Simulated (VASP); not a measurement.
A run of VASP 6.6.1:

File POSCAR:

```
Hf
1.0
   -1.5962554990      1.5962554990      1.5962554990
    1.5962554990     -1.5962554990      1.5962554990
    1.5962554990      1.5962554990     -1.5962554990
Hf
1
Direct
    0.0000000000      0.0000000000      0.0000000000
```

INCAR.step1

```
  ALGO = Normal
  EDIFF = 1E-5
  ENCUT = 550
  GGA = PE
  GGA_COMPAT = F
  ISMEAR = 0
  LASPH = T
  LCHARG = F
  LREAL = F
  LWAVE = T
  NBANDS = 11
  NELM = 120
  PREC = Accurate
  SIGMA = 0.1
```

INCAR.step2

```
  ALGO = Normal
  EDIFF = 1E-6
  ENCUT = 550
  GGA_COMPAT = F
  ISIF = 2
  ISMEAR = 0
  ISTART = 1
  LASPH = T
  LCHARG = T
  LELF = T
  LMIXTAU = T
  LREAL = F
  LVHAR = T
  LWAVE = F
  METAGGA = R2SCAN
  NBANDS = 11
  NELM = 120
  PREC = Accurate
  SIGMA = 0.1
```

Contents of KPOINTS:

```
k-points
0
Gamma
  18 18 18
```

Potentials or basis: VASP PAW PBE potentials, release 64 (Hf_pv).

The run is started by

```sh
$ cat potpaw_PBE.64/Hf_pv/POTCAR > POTCAR
$ cp INCAR.step1 INCAR
$ mpirun -np 1 vasp_std > vasp.out
$ cp INCAR.step2 INCAR
$ mpirun -np 1 vasp_std > vasp.out
```

Hardware: 1 thread of Intel Xeon 8481C, with other jobs on the host.

Task: Estimate the wall time of this run.

Result: Run time: 88 s on 1 thread of Intel Xeon 8481C (shared host), peak memory 0.17 GiB. Counts: k points 195.
